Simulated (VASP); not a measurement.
Ca, 1 atom in the cell. Symmetry: Fm-3m, No. 225, cubic system. The conventional cell has a = 5.577 Å, b = 5.577 Å, c = 5.577 Å, α = 90.00°, β = 90.00°, γ = 90.00°. Within 5.2 Å of Ca (site symmetry m-3m) lie 12 Ca at 3.94 Å. 

- Program: VASP 6.6.1
- Task: relaxation of cell and atoms
- Functional: r2SCAN
- Potentials or basis: VASP PAW PBE potentials, release 64 (Ca_sv)
- Cutoff: 600 eV
- k mesh: 14 × 14 × 14
- Occupations: gaussian, width 0.1 eV
- Spin: no spin polarisation
- Dipole correction: no
- Further INCAR settings: ALGO = Normal; EDIFF = 1e-06; IBRION = 2; EDIFFG = -0.005; NSW = 100; ISIF = 3

Potentials or basis: VASP PAW PBE potentials, release 64 (Ca_sv).

Launch:

```bash
$ cat potpaw_PBE.64/Ca_sv/POTCAR > POTCAR
$ cp INCAR.step1 INCAR
$ mpirun -np 1 vasp_std > vasp.out
$ cp INCAR.step2 INCAR
$ mpirun -np 1 vasp_std > vasp.out
```

Hardware: 1 thread of Intel Xeon 8481C (shared host).

**Question.** Estimate the wall time of this run.

**Answer.** It took 2.3 min on 1 thread of Intel Xeon 8481C (shared host), peak memory 0.23 GiB. Counts: k points 104, ion steps 2.
